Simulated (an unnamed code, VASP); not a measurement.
## BN: VASP beside the unnamed code

The input INCAR:

```
ALGO = Normal ; EDIFF = 1E-7
ENCUT = 520 ; GGA = PE
ISIF = 2 ; ISMEAR = 1
IVDW = 12 ; LASPH = True
LCHARG = False ; LREAL = False
LWAVE = False ; NBANDS = 16
NELM = 80 ; PREC = Accurate
SIGMA = 0.05
```

The input KPOINTS:

```
k-points
0
Gamma
  12 12 4
```

The input POSCAR:

```
BN
1.0
    2.5061127838      0.0000000000      0.0000000000
   -1.2530563919      2.1703573356      0.0000000000
    0.0000000000      0.0000000000      6.5923998870
B N
2 2
Direct
   -0.1876209343     -0.0294882317      0.5000000000
    0.5013061737      0.6562592202      0.0000000000
    0.1763577123      0.0080314294      0.0000000000
    0.5054725079      0.3560916720      0.5000000000
```

Input for the unnamed code:

```yaml
crystal:
  lattice:
    - [2.5061127838, 0.0, 0.0]
    - [-1.2530563919, 2.1703573356, 0.0]
    - [0.0, 0.0, 6.592399887]
  atoms:
    - { symbol: B, position: [-0.1876209343, -0.0294882317, 0.5] }
    - { symbol: B, position: [0.5013061737, 0.6562592202, 0.0] }
    - { symbol: "N", position: [0.1763577123, 0.0080314294, 0.0] }
    - { symbol: "N", position: [0.5054725079, 0.356091672, 0.5] }
basis:
  ecutwfc: 520.0
kpoints:
  mp_grid: { grid: [12, 12, 4] }
hamiltonian:
  xc: pbe
  dispersion: d3bj
scf:
  occupations: { method: methfessel_paxton, width: 0.05 }
output:
  forces: true
  stress: true
  eigenvalues: true
```

Change from the starting cell: mode 4 frozen in at -0.434 Å and mode 10 at -0.064 Å (largest displacements).

Alike in both runs: task single point; functional PBE; dispersion D3(BJ); k mesh 12 × 12 × 4; occupations methfessel-paxton of order 1, width 0.05 eV; no spin polarisation.

|  | VASP | unnamed code |
| --- | --- | --- |
| version | VASP 6.6.1 | unnamed code |
| potentials or method | VASP PAW PBE potentials, release 64 (B, N) | scalar-relativistic, plane waves, PAW |
| plane-wave cutoff (eV) | 520 | 520 |
| valence electrons in the cell | 16 | 16 |

The unnamed code gave:

```
gap on the k mesh at the Fermi level (eV)                     : 3.71
least direct gap on the mesh (eV)                             : 3.98
pressure (GPa)                                                : 3.3
traceless stress, the component that is largest in VASP (GPa) : 11.52
rms of the force components (eV/Å)                            : 2.366
```

Problem. What did VASP give for the same quantities?

Solution. gap on the k mesh at the Fermi level (eV): 3.71; least direct gap on the mesh (eV): 3.98; pressure (GPa): 3.3; traceless stress, the component that is largest in VASP (GPa): 11.60; rms of the force components (eV/Å): 2.361.

Atom by atom the forces differ by 0.005 eV/Å (rms over components).

Run times:

- unnamed code: 11 s of wall time on 1 thread of an Arm Neoverse V1, started by `dft run input.yaml --threads 1 --pin off --max-ram 2048MiB --backend cpu --events-out ev --progress --plain --runs-dir out`.

Each run was timed once on a shared host, so it is rough. A run may also have computed things that aren't shown. The unnamed code was a development build. These times show the scale of the cost.
